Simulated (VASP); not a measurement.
Here is a VASP 6.6.1 calculation.

Contents of POSCAR:

```
ZnO
1.0
    2.6461709590      0.0000000000      0.0000000000
    0.0000000000      2.6461709590      0.0000000000
    0.0000000000      0.0000000000      2.6461709590
Zn O
1 1
Direct
    0.0000000000      0.0000000000      0.0000000000
    0.5000000000      0.5000000000      0.5000000000
```

INCAR.step1

```
SYSTEM = ZnO
PREC     = Accurate       ! precision mode
ENCUT    = 660            ! plane-wave cutoff, eV
ISMEAR   = -1             ! smearing method
SIGMA    = 0.02           ! smearing width, eV
LREAL    = .False.        ! projectors in reciprocal space
LASPH    = .True.         ! aspherical terms in the spheres
NELM     = 120            ! most SCF steps
NBANDS   = 16             ! bands
GGA      = PE             ! functional
ALGO     = Normal         ! electronic algorithm
EDIFF    = 1E-5           ! SCF threshold, eV
LWAVE    = .True.         ! write WAVECAR
LCHARG   = .False.        ! write CHGCAR
GGA_COMPAT= .False.
```

INCAR.step2

```
SYSTEM = ZnO
PREC     = Accurate       ! precision mode
ENCUT    = 660            ! plane-wave cutoff, eV
EDIFF    = 1E-6           ! SCF threshold, eV
ISMEAR   = -1             ! smearing method
SIGMA    = 0.02           ! smearing width, eV
LREAL    = .False.        ! projectors in reciprocal space
LASPH    = .True.         ! aspherical terms in the spheres
NELM     = 120            ! most SCF steps
ALGO     = Normal         ! electronic algorithm
ISIF     = 2              ! what is computed and relaxed
LWAVE    = .False.        ! write WAVECAR
LCHARG   = .True.         ! write CHGCAR
METAGGA  = R2SCAN         ! meta-GGA
LMIXTAU  = .True.       
LELF     = .True.         ! ELF
LVHAR    = .True.       
NBANDS   = 16             ! bands
ISTART   = 1            
GGA_COMPAT= .False.
```

File KPOINTS:

```
regular mesh
0
Gamma
  8 8 8
  0 0 0
```

Potentials or basis: VASP PAW PBE potentials, release 64 (Zn, O).

The run is started by

```console
$ cat potpaw_PBE.64/Zn/POTCAR potpaw_PBE.64/O/POTCAR > POTCAR
$ cp INCAR.step1 INCAR
$ mpirun -np 1 vasp_std > vasp.out
$ cp INCAR.step2 INCAR
$ mpirun -np 1 vasp_std > vasp.out
```

Q: What does it give for the band gap on the k mesh?

A: Zero (bands 9 and 10 overlap by 0.05 eV).

Q: Estimate the pressure.

A: 0.8 GPa.

Caveat: the structure was generated, so it needn't be the stable form of ZnO; semilocal functionals underestimate gaps, and a narrow one can read as zero; the PAW data sets were made with another functional, which shifts forces and pressure a little.

The r2SCAN single point behind this (2 atoms in its input) took 31 s on one MPI rank of Intel Xeon 6975P-C (Granite Rapids). The host was shared with other jobs, which can slow a run.
